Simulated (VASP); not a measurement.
# Be2WN3 (Immm) in VASP: single point with PBE

Aim: the single point of Be2WN3 with PBE.

Everything below comes from runs of VASP 6.6.1. Logs are shortened: lines on timing, memory, paths and dates and some standing lists are left out, and cuts for length are marked.

### Step 1. The cell of the first run

It takes space group Immm (No. 71, orthorhombic). Conventional cell: a = 3.969 Å, b = 5.156 Å, c = 6.879 Å, α = 90.00°, β = 90.00°, γ = 90.00°. Within 2.0 Å of Be (site symmetry mmm) lie 2 N at 1.52 Å and 2 Be at 1.98 Å. Be (site symmetry mmm) has 2 Be at 1.98 Å and 4 N at 2.50 Å and 2 W at 2.58 Å within 2.6 Å. Within 2.6 Å of W (site symmetry mmm) lie 4 N at 1.92 to 1.98 Å and 2 Be at 2.58 Å. N (site symmetry mm2) has 1 Be at 1.52 Å and 1 W at 1.92 Å within 2.0 Å. Within 2.6 Å of N (site symmetry mmm) lie 2 W at 1.98 Å and 2 Be at 2.58 Å.

The cell was generated, and may not be a known phase.

### Step 2. Single point, PBE

Input file INCAR:

```
SYSTEM = Be2WN3
PREC     = Accurate       ! precision mode
ENCUT    = 600            ! plane-wave cutoff, eV
EDIFF    = 1E-6           ! SCF threshold, eV
ISMEAR   = 0              ! smearing method
SIGMA    = 0.15           ! smearing width, eV
LREAL    = .False.        ! projectors in reciprocal space
LASPH    = .True.         ! aspherical terms in the spheres
NELM     = 120            ! most SCF steps
ALGO     = Normal         ! electronic algorithm
ISIF     = 2              ! what is computed and relaxed
LWAVE    = .False.        ! write WAVECAR
LCHARG   = .True.         ! write CHGCAR
GGA      = PE             ! functional
LELF     = .True.         ! ELF
LVHAR    = .True.       
NBANDS   = 26             ! bands
GGA_COMPAT= .False.
```

Input file KPOINTS:

```
regular mesh
0
Gamma
  4 4 4
  0 0 0
```

Input file POSCAR:

```
Be2WN3
1.0
   -2.5779477244      1.9845959256      3.4396297180
    2.5779477244     -1.9845959256      3.4396297180
    2.5779477244      1.9845959256     -3.4396297180
Be W N
2 1 3
Direct
    0.0000000000      0.0000000000      0.0000000000
    0.5000000000      0.0000000000      0.5000000000
    0.5000000000      0.5000000000      0.0000000000
    0.2207768761      0.2207768761      0.0000000000
    0.7792231239      0.7792231239      0.0000000000
    0.0000000000      0.5000000000      0.5000000000
```

Potentials or basis: VASP PAW PBE potentials, release 64 (Be, W_sv, N).

On the command line:

```sh
> cat potpaw_PBE.64/Be/POTCAR potpaw_PBE.64/W_sv/POTCAR potpaw_PBE.64/N/POTCAR > POTCAR
> mpirun -np 1 vasp_std > vasp.out
```

OUTCAR:

```text
SYSTEM = Be2WN3
   PREC = Accurate
   ENCUT = 600
   EDIFF = 1E-6
   ISMEAR = 0
   LREAL = .False.
   LASPH = .True.
   NELM = 120
   ISIF = 2
   GGA = PE

 ion  position               nearest neighbor table
   1  0.000  0.000  0.000-   4 1.52   5 1.52   2 1.98   2 1.98
   2  0.500  0.000  0.500-   1 1.98   1 1.98   3 2.58   3 2.58
   3  0.500  0.500  0.000-   4 1.92   5 1.92   6 1.98   6 1.98   2 2.58   2 2.58
   4  0.221  0.221  0.000-   1 1.52   3 1.92
   5  0.779  0.779  0.000-   1 1.52   3 1.92
   6  0.000  0.500  0.500-   3 1.98   3 1.98

  LATTYP: Found a body centered orthorhombic cell.
 ALAT       =     3.9691918512
 B/A-ratio  =     1.2989786440
 C/A-ratio  =     1.7331637507

  Lattice vectors:

 A1 = (   2.5779477244,   1.9845959256,   3.4396297180)
 A2 = (  -2.5779477244,  -1.9845959256,   3.4396297180)
 A3 = (   2.5779477244,  -1.9845959256,  -3.4396297180)

Analysis of symmetry for initial positions (statically):
=====================================================================
 Subroutine PRICEL returns:
 Original cell was already a primitive cell.

 Routine SETGRP: Setting up the symmetry group for a
 body centered orthorhombic supercell.

 Subroutine GETGRP returns: Found  8 space group operations
 (whereof  8 operations were pure point group operations)
 out of a pool of  8 trial point group operations.

The static configuration has the point symmetry D_2h.

Analysis of symmetry for dynamics (positions and initial velocities):
=====================================================================
 Subroutine PRICEL returns:
 Original cell was already a primitive cell.

 Routine SETGRP: Setting up the symmetry group for a
 body centered orthorhombic supercell.

 Subroutine GETGRP returns: Found  8 space group operations
 (whereof  8 operations were pure point group operations)
 out of a pool of  8 trial point group operations.

The dynamic configuration has the point symmetry D_2h.

 Subroutine INISYM returns: Found  8 space group operations
 (whereof  8 operations are pure point group operations),
 and found     1 'primitive' translations

----------------------------------------------------------------------------------------

                                     Primitive cell

  volume of cell :      70.3911

  direct lattice vectors                    reciprocal lattice vectors
    -2.577947724  1.984595926  3.439629718     0.000000000  0.251940455  0.145364484
     2.577947724 -1.984595926  3.439629718     0.193952730  0.000000000  0.145364484
     2.577947724  1.984595926 -3.439629718     0.193952730  0.251940455  0.000000000

  length of vectors
     4.734499768  4.734499768  4.734499768     0.290869087  0.242380888  0.317949138

  position of ions in fractional coordinates (direct lattice)
     0.000000000  0.000000000  0.000000000
     0.500000000  0.000000000  0.500000000
     0.500000000  0.500000000  0.000000000
     0.220776876  0.220776876  0.000000000
     0.779223124  0.779223124  0.000000000
     0.000000000  0.500000000  0.500000000

  ion indices of the primitive-cell ions
   primitive index   ion index
                 1           1
                 2           2
                 3           3
                 4           4
                 5           5
                 6           6

----------------------------------------------------------------------------------------

 KPOINTS: regular mesh

Automatic generation of k-mesh.
 Grid dimensions read from file:
 generate k-points for:    4    4    4

 Generating k-lattice:

  Cartesian coordinates                     Fractional coordinates (reciprocal lattice)
     0.000000000  0.062985114  0.036341121     0.250000000  0.000000000  0.000000000
     0.048488183  0.000000000  0.036341121     0.000000000  0.250000000  0.000000000
     0.048488183  0.062985114  0.000000000     0.000000000  0.000000000  0.250000000

  Length of vectors
     0.072717272  0.060595222  0.079487285

  Shift w.r.t. Gamma in fractional coordinates (k-lattice)
     0.000000000  0.000000000  0.000000000

 Subroutine IBZKPT returns following result:
 ===========================================

 Found     18 irreducible k-points:

 Following reciprocal coordinates:
            Coordinates               Weight
  0.000000  0.000000  0.000000      1.000000
  0.250000  0.000000  0.000000      4.000000
  0.500000  0.000000  0.000000      2.000000
  0.000000  0.250000  0.000000      4.000000
  0.250000  0.250000  0.000000      8.000000
  0.500000  0.250000  0.000000      8.000000
[... 10 lines left out ...]
 -0.250000 -0.250000  0.250000      2.000000
  0.500000  0.500000  0.500000      1.000000
   k-points           NKPTS =     18   k-points in BZ     NKDIM =     18   number of bands    NBANDS=     26
   number of dos      NEDOS =    301   number of ions     NIONS =      6
   total plane-waves  NPLWV =  64000
   dimension x,y,z NGX =    40 NGY =   40 NGZ =   40
   dimension x,y,z NGXF=    80 NGYF=   80 NGZF=   80
   ions per type =               2   1   3
   NGX,Y,Z   is equivalent  to a cutoff of  14.05, 14.05, 14.05 a.u.
   NGXF,Y,Z  is equivalent  to a cutoff of  28.09, 28.09, 28.09 a.u.
 SYSTEM =  Be2WN3
   PREC   = accura    normal or accurate (medium, high low for compatibility)
   ISTART =      0    job   : 0-new  1-cont  2-samecut
   ICHARG =      2    charge: 1-file 2-atom 10-const
   ISPIN  =      1    spin polarized calculation?
   LNONCOLLINEAR =      F non collinear calculations
   LSORBIT =      F    spin-orbit coupling
   LASPH  =      T    aspherical Exc in radial PAW
   ENCUT  =  600.0 eV  44.10 Ry    6.64 a.u.   9.46  9.46  9.46*2*pi/ulx,y,z
   NELM   =    120;   NELMIN=  2; NELMDL= -5     # of ELM steps
   EDIFF  = 0.1E-05   stopping-criterion for ELM
   LREAL  =      F    real-space projection
   EDIFFG = 0.1E-04   stopping-criterion for IOM
   NSW    =      0    number of steps for IOM
   IBRION =     -1    ionic relax: 0-MD 1-quasi-New 2-CG
   NFREE  =      0    steps in history (QN), initial steepest desc. (CG)
   ISIF   =      2    stress and relaxation
   ISYM   =      2    0-nonsym 1-usesym 2-fastsym
   POTIM  = 0.5000    time-step for ionic-motion
   TEBEG  =    0.0;   TEEND  =   0.0 temperature during run
   PSTRESS=    0.0 pullay stress
   NELECT =      33.0000    total number of electrons
   NUPDOWN=      -1.0000    fix difference up-down
   EMIN   =  10.00;   EMAX   =-10.00  energy-range for DOS
   EFERMI =   0.00;   METHOD = LEGACY
   ISMEAR =     0;   SIGMA  =   0.15  broadening in eV -4-tet -1-fermi 0-gaus
   EFERMI_NEDOS =   21; number of points for ismear=-14 and -15
   IALGO  =     38    algorithm
   IMIX   =      4    mixing-type and parameters
     AMIX     =   0.40;   BMIX     =  1.00
     AMIX_MAG =   1.60;   BMIX_MAG =  1.00
  volume/ion in A,a.u.               =      11.73        79.17
  Fermi-wavevector in a.u.,A,eV,Ry     =   1.271765  2.403287 22.005873  1.617386
  Thomas-Fermi vector in A             =   2.404680
   LORBIT       =      0    0 simple, 1 ext, 2 COOP (PROOUT), +10 PAW based schemes
   GGA     = PE    functional components
   LHFCALC =     F    Hartree Fock is set to
   AEXX    =    0.0000 exact exchange contribution
   IVDW    =     0    specifies the selected vdW correction
   LEPSILON=     F    determine dielectric tensor
   LRPA    =     F    only Hartree local field effects (RPA)
 non-spin polarized calculation
 Gauss-broadening in eV      SIGMA  =   0.15
  energy-cutoff  :      600.00
  volume of cell :       70.39
 maximum number of plane-waves:      2366
 NGX is ok and might be reduce to    40

 number of electron      33.0000000 magnetization

 Free energy of the ion-electron system (eV)
  ---------------------------------------------------
  ext. energy  EPLUGINS =         0.00000000
  ---------------------------------------------------
  free energy    TOTEN  =       -41.27389505 eV

  energy without entropy =      -41.22585037  energy(sigma->0) =      -41.24987271

 E-fermi :   3.6820     XC(G=0): -10.5255

 val. band max:        3.6204862101   @ k =  -0.2500  -0.2500   0.2500
 cond. band min:       3.6922965962   @ k =   0.0000   0.2500   0.0000
 fundamental gap:      0.0718103861
 Fermi energy:         3.6820318774

 k-point     1 :       0.0000    0.0000    0.0000
  band No.  band energies     occupation
      1     -70.1064      2.00000
      2     -34.4330      2.00000
      3     -34.3400      2.00000
      4     -34.2615      2.00000
      5     -10.9727      2.00000
      6      -9.3877      2.00000
[... 18 lines left out ...]
     25      10.7074      0.00000
     26      14.1668      0.00000

 k-point     2 :       0.2500    0.0000    0.0000
  band No.  band energies     occupation
      1     -70.1062      2.00000
      2     -34.4493      2.00000
      3     -34.3397      2.00000
      4     -34.2606      2.00000
      5     -10.4920      2.00000
      6      -9.2249      2.00000
[... 18 lines left out ...]
     25      13.0845      0.00000
     26      13.7968      0.00000

 k-point     3 :       0.5000    0.0000    0.0000
  band No.  band energies     occupation
      1     -70.1060      2.00000
      2     -34.4655      2.00000
      3     -34.3394      2.00000
      4     -34.2597      2.00000
      5      -9.9033      2.00000
      6      -9.3621      2.00000
[... 18 lines left out ...]
     25      13.2260      0.00000
     26      14.7852      0.00000

 k-point     4 :       0.0000    0.2500    0.0000
  band No.  band energies     occupation
      1     -70.1064      2.00000
      2     -34.4331      2.00000
      3     -34.3409      2.00000
      4     -34.2617      2.00000
      5     -10.7487      2.00000
      6      -9.5354      2.00000
[... 18 lines left out ...]
     25      11.0837      0.00000
     26      14.5661      0.00000

 k-point     5 :       0.2500    0.2500    0.0000
  band No.  band energies     occupation
      1     -70.1062      2.00000
      2     -34.4494      2.00000
      3     -34.3405      2.00000
      4     -34.2608      2.00000
      5     -10.1488      2.00000
      6      -9.4581      2.00000
[... 18 lines left out ...]
     25      12.8893      0.00000
     26      13.4641      0.00000

 k-point     6 :       0.5000    0.2500    0.0000
  band No.  band energies     occupation
      1     -70.1060      2.00000
      2     -34.4655      2.00000
      3     -34.3394      2.00000
      4     -34.2596      2.00000
      5      -9.9504      2.00000
      6      -9.1429      2.00000
[... 253 lines left out ...]
 k-point    15 :       0.2500   -0.2500    0.2500
  band No.  band energies     occupation
      1     -70.1060      2.00000
      2     -34.4655      2.00000
      3     -34.3394      2.00000
      4     -34.2597      2.00000
      5     -10.0414      2.00000
      6      -9.0258      2.00000
[... 18 lines left out ...]
     25      12.6064      0.00000
     26      14.1147      0.00000

 k-point    16 :       0.5000   -0.2500    0.2500
  band No.  band energies     occupation
      1     -70.1062      2.00000
      2     -34.4496      2.00000
      3     -34.3414      2.00000
      4     -34.2613      2.00000
      5      -9.8366      2.00000
      6      -9.6811      2.00000
[... 18 lines left out ...]
     25      13.2248      0.00000
     26      13.3138      0.00000

 k-point    17 :      -0.2500   -0.2500    0.2500
  band No.  band energies     occupation
      1     -70.1064      2.00000
      2     -34.4333      2.00000
      3     -34.3418      2.00000
      4     -34.2621      2.00000
      5     -10.6121      2.00000
      6      -9.6633      2.00000
[... 18 lines left out ...]
     25      11.2951      0.00000
     26      14.6714      0.00000

 k-point    18 :       0.5000    0.5000    0.5000
  band No.  band energies     occupation
      1     -70.1063      2.00000
      2     -34.4336      2.00000
      3     -34.3435      2.00000
      4     -34.2628      2.00000
      5     -10.1430      2.00000
      6      -9.6840      2.00000
[... 18 lines left out ...]
     25      11.5475      0.00000
     26      13.7766      0.00000

------------------------ aborting loop because EDIFF is reached ----------------------------------------

  FORCE on cell =-STRESS in cart. coord.  units (eV):
  Direction    XX          YY          ZZ          XY          YZ          ZX
  --------------------------------------------------------------------------------------
  -------------------------------------------------------------------------------------
  Total        0.0711791      0.1969798      0.1655592     -0.0000000      0.0000000      0.0000000
  in kB        1.6201123      4.4834711      3.7683043     -0.0000000      0.0000000      0.0000000
  external PRESSURE =       3.2906293 kB  Pullay stress =       0.0000000 kB

 VOLUME and BASIS-vectors are now :
 -----------------------------------------------------------------------------
  energy-cutoff  :      600.00
  volume of cell :       70.39
      direct lattice vectors                 reciprocal lattice vectors
    -2.577947724  1.984595926  3.439629718     0.000000000  0.251940455  0.145364484
     2.577947724 -1.984595926  3.439629718     0.193952730  0.000000000  0.145364484
     2.577947724  1.984595926 -3.439629718     0.193952730  0.251940455  0.000000000

 POSITION                                       TOTAL-FORCE (eV/Angst)
 -----------------------------------------------------------------------------------
      0.00000      0.00000      0.00000        -0.000000     -0.000000     -0.000000
      0.00000      1.98460      0.00000        -0.000000     -0.000000     -0.000000
      0.00000      0.00000      3.43963        -0.000000     -0.000000     -0.000000
      0.00000      0.00000      1.51878         0.000000     -0.000000     -0.119777
      0.00000      0.00000      5.36048        -0.000000      0.000000      0.119777
      2.57795      0.00000      0.00000        -0.000000     -0.000000     -0.000000
 -----------------------------------------------------------------------------------
    total drift:                               -0.000000     -0.000000      0.000000

  FREE ENERGIE OF THE ION-ELECTRON SYSTEM (eV)
  ---------------------------------------------------
  free  energy   TOTEN  =       -41.2738950473 eV

  energy  without entropy=      -41.2258503715  energy(sigma->0) =      -41.24987271
```

Run time: 79 s. Hardware: 1 thread of Intel Xeon 8481C, shared host; peak memory 0.26 GiB.

What came out:

```
Free energy            : -41.2739 eV
Pressure               : 0.3 GPa
Largest force          : 0.120 eV/Å
Band gap on the k mesh : zero (an odd number of electrons rules out a gap without spin polarisation)
```

Forces in eV/Å, atoms in the order of the input:
```
Be   0.000  0.000  0.000
Be   0.000  0.000  0.000
W    0.000  0.000  0.000
N    0.000  0.000 -0.120
N    0.000  0.000  0.120
N    0.000  0.000  0.000
```

Stress tensor (GPa, compression positive):
```
0.16 0.00 0.00
0.00 0.45 0.00
0.00 0.00 0.38
```

Caveat: the k points lie up to 0.46 Å⁻¹ apart, too coarse for converged energies and pressures of a metal; spin-orbit coupling is left out, which moves the levels of the heavy elements; an odd number of electrons without spin polarisation forces a metal; a magnetic or distorted state may lie lower.

The gap in the log of VASP goes by the Fermi energy; the results here count the filled bands.